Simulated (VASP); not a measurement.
# Mn (Pm-3m) in VASP: a series of runs

Mn is run at these levels: RPBE; tasks: single point.

Everything below comes from runs of VASP 6.6.1. Logs are shortened: lines on timing, memory, paths and dates and some standing lists are left out, and cuts for length are marked.

## Step 1: The cell of the first run

Symmetry: Pm-3m, No. 221, cubic system. The conventional cell has a = 2.271 Å, b = 2.271 Å, c = 2.271 Å, α = 90.00°, β = 90.00°, γ = 90.00°. Within 3.0 Å of Mn (site symmetry m-3m) lie 6 Mn at 2.27 Å.

## Step 2: Single point, RPBE (volume scaled by 0.96)

The input, INCAR:

```
PREC = Accurate
ENCUT = 520
EDIFF = 1E-7
ISMEAR = -1
SIGMA = 0.1
LREAL = False
LASPH = True
NELM = 60
ALGO = Normal
ISIF = 2
LWAVE = False
LCHARG = False
GGA = RP
NBANDS = 12
```

The input, KPOINTS:

```
regular mesh
0
Gamma
  15 15 15
```

The input, POSCAR:

```
Mn
1.0
    2.2713608822      0.0000000000      0.0000000000
    0.0000000000      2.2713608822      0.0000000000
    0.0000000000      0.0000000000      2.2713608822
Mn
1
Direct
    0.0000000000      0.0000000000      0.0000000000
```

Potentials or basis: VASP PAW PBE potentials, release 64 (Mn_pv).

Launch:

```
cat potpaw_PBE.64/Mn_pv/POTCAR > POTCAR
mpirun -np 1 vasp_std > vasp.out
```

OUTCAR:

```text
PREC = Accurate
   ENCUT = 520
   EDIFF = 1E-7
   ISMEAR = -1
   LREAL = False
   LASPH = True
   NELM = 60
   ISIF = 2
   GGA = RP

 ion  position               nearest neighbor table
   1  0.000  0.000  0.000-

  LATTYP: Found a simple cubic cell.
 ALAT       =     2.2713608822

  Lattice vectors:

 A1 = (   2.2713608822,   0.0000000000,   0.0000000000)
 A2 = (   0.0000000000,   2.2713608822,   0.0000000000)
 A3 = (   0.0000000000,   0.0000000000,   2.2713608822)

Analysis of symmetry for initial positions (statically):
=====================================================================
 Subroutine PRICEL returns:
 Original cell was already a primitive cell.

 Routine SETGRP: Setting up the symmetry group for a
 simple cubic supercell.

 Subroutine GETGRP returns: Found 48 space group operations
 (whereof 48 operations were pure point group operations)
 out of a pool of 48 trial point group operations.

The static configuration has the point symmetry O_h .

Analysis of symmetry for dynamics (positions and initial velocities):
=====================================================================
 Subroutine PRICEL returns:
 Original cell was already a primitive cell.

 Routine SETGRP: Setting up the symmetry group for a
 simple cubic supercell.

 Subroutine GETGRP returns: Found 48 space group operations
 (whereof 48 operations were pure point group operations)
 out of a pool of 48 trial point group operations.

The dynamic configuration has the point symmetry O_h .

 Subroutine INISYM returns: Found 48 space group operations
 (whereof 48 operations are pure point group operations),
 and found     1 'primitive' translations

----------------------------------------------------------------------------------------

                                     Primitive cell

  volume of cell :      11.7181

  direct lattice vectors                    reciprocal lattice vectors
     2.271360882  0.000000000  0.000000000     0.440264692  0.000000000  0.000000000
     0.000000000  2.271360882  0.000000000     0.000000000  0.440264692  0.000000000
     0.000000000  0.000000000  2.271360882     0.000000000  0.000000000  0.440264692

  length of vectors
     2.271360882  2.271360882  2.271360882     0.440264692  0.440264692  0.440264692

  position of ions in fractional coordinates (direct lattice)
     0.000000000  0.000000000  0.000000000

  ion indices of the primitive-cell ions
   primitive index   ion index
                 1           1

----------------------------------------------------------------------------------------

 KPOINTS: regular mesh

Automatic generation of k-mesh.
 Grid dimensions read from file:
 generate k-points for:   15   15   15

 Generating k-lattice:

  Cartesian coordinates                     Fractional coordinates (reciprocal lattice)
     0.029350979  0.000000000  0.000000000     0.066666667  0.000000000  0.000000000
     0.000000000  0.029350979  0.000000000     0.000000000  0.066666667  0.000000000
     0.000000000  0.000000000  0.029350979     0.000000000  0.000000000  0.066666667

  Length of vectors
     0.029350979  0.029350979  0.029350979

  Shift w.r.t. Gamma in fractional coordinates (k-lattice)
     0.000000000  0.000000000  0.000000000

 Subroutine IBZKPT returns following result:
 ===========================================

 Found    120 irreducible k-points:

 Following reciprocal coordinates:
            Coordinates               Weight
  0.000000  0.000000  0.000000      1.000000
  0.066667  0.000000  0.000000      6.000000
  0.133333  0.000000  0.000000      6.000000
  0.200000  0.000000  0.000000      6.000000
  0.266667  0.000000  0.000000      6.000000
  0.333333  0.000000  0.000000      6.000000
[... 16 lines left out ...]
  0.266667  0.200000  0.000000     24.000000
  0.333333  0.200000  0.000000     24.000000
 [... further k-points ...]
   k-points           NKPTS =    120   k-points in BZ     NKDIM =    120   number of bands    NBANDS=     12
   number of dos      NEDOS =    301   number of ions     NIONS =      1
   total plane-waves  NPLWV =   5832
   dimension x,y,z NGX =    18 NGY =   18 NGZ =   18
   dimension x,y,z NGXF=    36 NGYF=   36 NGZF=   36
   ions per type =               1
   NGX,Y,Z   is equivalent  to a cutoff of  13.17, 13.17, 13.17 a.u.
   NGXF,Y,Z  is equivalent  to a cutoff of  26.35, 26.35, 26.35 a.u.
 SYSTEM =  unknown system
   PREC   = accura    normal or accurate (medium, high low for compatibility)
   ISTART =      0    job   : 0-new  1-cont  2-samecut
   ICHARG =      2    charge: 1-file 2-atom 10-const
   ISPIN  =      1    spin polarized calculation?
   LNONCOLLINEAR =      F non collinear calculations
   LSORBIT =      F    spin-orbit coupling
   LASPH  =      T    aspherical Exc in radial PAW
   ENCUT  =  520.0 eV  38.22 Ry    6.18 a.u.   4.22  4.22  4.22*2*pi/ulx,y,z
   NELM   =     60;   NELMIN=  2; NELMDL= -5     # of ELM steps
   EDIFF  = 0.1E-06   stopping-criterion for ELM
   LREAL  =      F    real-space projection
   EDIFFG = 0.1E-05   stopping-criterion for IOM
   NSW    =      0    number of steps for IOM
   IBRION =     -1    ionic relax: 0-MD 1-quasi-New 2-CG
   NFREE  =      0    steps in history (QN), initial steepest desc. (CG)
   ISIF   =      2    stress and relaxation
   ISYM   =      2    0-nonsym 1-usesym 2-fastsym
   POTIM  = 0.5000    time-step for ionic-motion
   TEBEG  =    0.0;   TEEND  =   0.0 temperature during run
   PSTRESS=    0.0 pullay stress
   NELECT =      13.0000    total number of electrons
   NUPDOWN=      -1.0000    fix difference up-down
   EMIN   =  10.00;   EMAX   =-10.00  energy-range for DOS
   EFERMI =   0.00;   METHOD = LEGACY
   ISMEAR =    -1;   SIGMA  =   0.10  broadening in eV -4-tet -1-fermi 0-gaus
   EFERMI_NEDOS =   21; number of points for ismear=-14 and -15
   IALGO  =     38    algorithm
   IMIX   =      4    mixing-type and parameters
     AMIX     =   0.40;   BMIX     =  1.00
     AMIX_MAG =   1.60;   BMIX_MAG =  1.00
  volume/ion in A,a.u.               =      11.72        79.08
  Fermi-wavevector in a.u.,A,eV,Ry     =   1.694740  3.202595 39.077898  2.872144
  Thomas-Fermi vector in A             =   2.775911
   LORBIT       =      0    0 simple, 1 ext, 2 COOP (PROOUT), +10 PAW based schemes
   GGA     = RP    functional components
   LHFCALC =     F    Hartree Fock is set to
   AEXX    =    0.0000 exact exchange contribution
   IVDW    =     0    specifies the selected vdW correction
   LEPSILON=     F    determine dielectric tensor
   LRPA    =     F    only Hartree local field effects (RPA)
 non-spin polarized calculation
  energy-cutoff  :      520.00
  volume of cell :       11.72
 maximum number of plane-waves:       324
 NGX is ok and might be reduce to    18
   NGX =  9   NGY =  9   NGZ =  9

 number of electron      13.0000028 magnetization

 Free energy of the ion-electron system (eV)
  ---------------------------------------------------
  ext. energy  EPLUGINS =         0.00000000
  ---------------------------------------------------
  free energy    TOTEN  =        -7.53629758 eV

  energy without entropy =       -7.47553580  energy(sigma->0) =       -7.50591669

 E-fermi :   9.8167     XC(G=0): -13.2582

 val. band max:        9.8027431642   @ k =   0.4000   0.0000   0.0000
 cond. band min:       9.8185203466   @ k =   0.4000   0.0667   0.0000
 fundamental gap:      0.0157771824
 Fermi energy:         9.8167242147

 k-point     1 :       0.0000    0.0000    0.0000
  band No.  band energies     occupation
      1     -37.9822      2.00000
      2     -37.9822      2.00000
      3     -37.9822      2.00000
      4       1.7170      2.00000
      5       6.0526      2.00000
      6       6.0526      2.00000
      7      11.4980      0.00000
      8      11.4980      0.00000
      9      11.4980      0.00000
     10      30.3901      0.00000
     11      30.3901      0.00000
     12      30.3901      0.00000

 k-point     2 :       0.0667    0.0000    0.0000
  band No.  band energies     occupation
      1     -38.0229      2.00000
      2     -37.9788      2.00000
      3     -37.9788      2.00000
      4       1.8645      2.00000
      5       6.0824      2.00000
      6       6.1522      2.00000
      7      11.4065      0.00000
      8      11.4065      0.00000
      9      11.5051      0.00000
     10      28.9113      0.00000
     11      30.6104      0.00000
     12      30.6104      0.00000

 k-point     3 :       0.1333    0.0000    0.0000
  band No.  band energies     occupation
      1     -38.1371      2.00000
      2     -37.9690      2.00000
      3     -37.9690      2.00000
      4       2.2923      2.00000
      5       6.1677      2.00000
      6       6.4411      2.00000
      7      11.1545      0.00000
      8      11.1545      0.00000
      9      11.5252      0.00000
     10      26.3067      0.00000
     11      31.2498      0.00000
     12      31.2498      0.00000

 k-point     4 :       0.2000    0.0000    0.0000
  band No.  band energies     occupation
      1     -38.3034      2.00000
      2     -37.9545      2.00000
      3     -37.9545      2.00000
      4       2.9585      2.00000
      5       6.2958      2.00000
      6       6.8873      2.00000
      7      10.8001      0.00011
      8      10.8001      0.00011
      9      11.5550      0.00000
     10      23.6697      0.00000
     11      32.2535      0.00000
     12      32.2535      0.00000

 k-point     5 :       0.2667    0.0000    0.0000
  band No.  band energies     occupation
      1     -38.4919      2.00000
      2     -37.9380      2.00000
      3     -37.9380      2.00000
      4       3.7950      2.00000
      5       6.4465      2.00000
      6       7.4314      2.00000
      7      10.4147      0.00505
      8      10.4147      0.00505
      9      11.5893      0.00000
     10      21.2460      0.00000
     11      33.5543      0.00000
     12      33.5544      0.00000

 k-point     6 :       0.3333    0.0000    0.0000
  band No.  band energies     occupation
      1     -38.6697      2.00000
      2     -37.9221      2.00000
      3     -37.9221      2.00000
      4       4.7040      2.00000
      5       6.5947      2.00000
      6       7.9834      2.00000
      7      10.0649      0.15435
      8      10.0649      0.15434
      9      11.6222      0.00000
     10      19.1631      0.00000
     11      33.0761      0.00000
     12      35.0881      0.00000

 k-point     7 :       0.4000    0.0000    0.0000
  band No.  band energies     occupation
      1     -38.8069      2.00000
      2     -37.9096      2.00000
      3     -37.9096      2.00000
      4       5.5360      2.00000
      5       6.7133      2.00000
      6       8.4317      2.00000
      7       9.8027      1.06981
      8       9.8027      1.06979
      9      11.6481      0.00000
     10      17.5692      0.00000
     11      32.6144      0.00000
     12      36.7947      0.00000

 k-point     8 :       0.4667    0.0000    0.0000
  band No.  band energies     occupation
      1     -38.8815      2.00000
      2     -37.9028      2.00000
      3     -37.9028      2.00000
      4       6.0656      2.00000
      5       6.7794      2.00000
      6       8.6775      1.99998
      7       9.6631      1.64588
      8       9.6631      1.64587
      9      11.6623      0.00000
     10      16.6736      0.00000
     11      32.3601      0.00000
     12      36.8363      0.00000
[... 166 lines left out ...]
 k-point    20 :       0.4000    0.1333    0.0000
  band No.  band energies     occupation
      1     -38.7864      2.00000
      2     -38.0565      2.00000
      3     -37.8970      2.00000
      4       5.8889      2.00000
      5       7.0249      2.00000
      6       7.8256      2.00000
      7       9.8633      0.77112
      8      10.6292      0.00059
      9      11.3518      0.00000
     10      17.7883      0.00000
     11      30.2270      0.00000
     12      34.6763      0.00000

 k-point    21 :       0.4667    0.1333    0.0000
  band No.  band energies     occupation
      1     -38.8603      2.00000
      2     -38.0489      2.00000
      3     -37.8903      2.00000
      4       6.4680      2.00000
      5       7.1748      2.00000
      6       7.4940      2.00000
      7       9.7266      1.42236
      8      11.1019      0.00001
      9      11.3694      0.00000
     10      16.7074      0.00000
     11      30.7319      0.00000
     12      35.0097      0.00000

 k-point    22 :       0.2000    0.2000    0.0000
  band No.  band energies     occupation
      1     -38.2826      2.00000
      2     -38.2567      2.00000
      3     -37.9274      2.00000
      4       4.0505      2.00000
      5       6.7736      2.00000
      6       7.4981      2.00000
      7      10.1680      0.05791
      8      10.8065      0.00010
      9      10.9767      0.00002
     10      24.1063      0.00000
     11      25.7561      0.00000
     12      34.0122      0.00000

 k-point    23 :       0.2667    0.2000    0.0000
  band No.  band energies     occupation
      1     -38.4555      2.00000
      2     -38.2484      2.00000
      3     -37.9112      2.00000
      4       4.7265      2.00000
      5       6.9206      2.00000
      6       7.9717      2.00000
      7      10.0348      0.20304
      8      10.5054      0.00204
      9      10.9632      0.00002
     10      22.1074      0.00000
     11      26.1093      0.00000
     12      35.1448      0.00000

 k-point    24 :       0.3333    0.2000    0.0000
  band No.  band energies     occupation
      1     -38.6295      2.00000
      2     -38.2295      2.00000
      3     -37.8956      2.00000
      4       5.4102      2.00000
      5       7.0070      2.00000
      6       8.2166      2.00000
      7      10.1788      0.05212
      8      10.3940      0.00621
      9      11.0053      0.00001
     10      19.9185      0.00000
     11      27.0211      0.00000
     12      34.6506      0.00000

 [... further k-points ...]
[... 5 lines left out ...]
  --------------------------------------------------------------------------------------
  -------------------------------------------------------------------------------------
  Total        0.6576074      0.6576074      0.6576074     -0.0000000     -0.0000000      0.0000000
  in kB       89.9122442     89.9122442     89.9122442     -0.0000000     -0.0000000      0.0000000
  external PRESSURE =      89.9122442 kB  Pullay stress =       0.0000000 kB

 VOLUME and BASIS-vectors are now :
 -----------------------------------------------------------------------------
  energy-cutoff  :      520.00
  volume of cell :       11.72
      direct lattice vectors                 reciprocal lattice vectors
     2.271360882  0.000000000  0.000000000     0.440264692  0.000000000  0.000000000
     0.000000000  2.271360882  0.000000000     0.000000000  0.440264692  0.000000000
     0.000000000  0.000000000  2.271360882     0.000000000  0.000000000  0.440264692

 POSITION                                       TOTAL-FORCE (eV/Angst)
 -----------------------------------------------------------------------------------
      0.00000      0.00000      0.00000         0.000000      0.000000      0.000000
 -----------------------------------------------------------------------------------
    total drift:                                0.000000      0.000000      0.000000

  FREE ENERGIE OF THE ION-ELECTRON SYSTEM (eV)
  ---------------------------------------------------
  free  energy   TOTEN  =        -7.5362975816 eV

  energy  without entropy=       -7.4755358036  energy(sigma->0) =       -7.50591669
```

Wall time 13 s (1 thread of Intel Xeon Platinum 8259CL at 2.50GHz (Skylake/Cascade Lake), shared host); peak memory 0.12 GiB.

Results:

- Free energy: -7.5363 eV
- Pressure: 9.0 GPa

Levels at points of the mesh, in eV from the Fermi level:
```csv
k point,band 2,band 3,band 4,band 5,band 6,band 7,band 8,band 9,band 10,band 11
"(0.00, 0.00, 0.00)",-47.80,-47.80,-8.10,-3.76,-3.76,1.68,1.68,1.68,20.57,20.57
```

Caveat: the cell differs from its parent crystal (volume scaled by 0.96); the PAW data sets were made with another functional, which shifts forces and pressure a little; the run has no spin polarisation. Spin polarisation is off, so any magnetic state and its effect on volume and gap are missing.

## Step 3: Single point, RPBE

This run uses another cell than the first one, of 12.21 Å³/atom, 1.042 times its volume.

The input, INCAR:

```
PREC = Accurate
ENCUT = 520
EDIFF = 1E-6
ISMEAR = -1
SIGMA = 0.1
LREAL = F
LASPH = T
NELM = 80
ALGO = Normal
ISIF = 2
LWAVE = F
LCHARG = F
GGA = RP
NBANDS = 12
```

The input, KPOINTS:

```
Automatic mesh
0
Gamma
  15 15 15
```

The input, POSCAR:

```
Mn
1.0
    2.3024792817      0.0000000000      0.0000000000
    0.0000000000      2.3024792817      0.0000000000
    0.0000000000      0.0000000000      2.3024792817
Mn
1
Direct
    0.0000000000      0.0000000000      0.0000000000
```

Potentials or basis: VASP PAW PBE potentials, release 64 (Mn_pv).

Launch:

```
cat potpaw_PBE.64/Mn_pv/POTCAR > POTCAR
mpirun -np 1 vasp_std > vasp.out
```

Run time: 16 s. Hardware: 1 thread of Intel Xeon Platinum 8259CL at 2.50GHz (Skylake/Cascade Lake), shared host; peak memory 0.13 GiB.

Results (log left out):

```yaml
Free_energy: -7.5500 eV
Pressure: 0.2 GPa
```

Levels at points of the mesh, in eV from the Fermi level:
```
           k point  band 3  band 4  band 5  band 6  band 7  band 8  band 9  band 10
(0.00, 0.00, 0.00)  -47.81   -7.90   -3.57   -3.57    1.59    1.59    1.59    20.06
```

Caveat: the PAW data sets were made with another functional, which shifts forces and pressure a little; the run has no spin polarisation. Spin polarisation is off, so any magnetic state and its effect on volume and gap are missing.
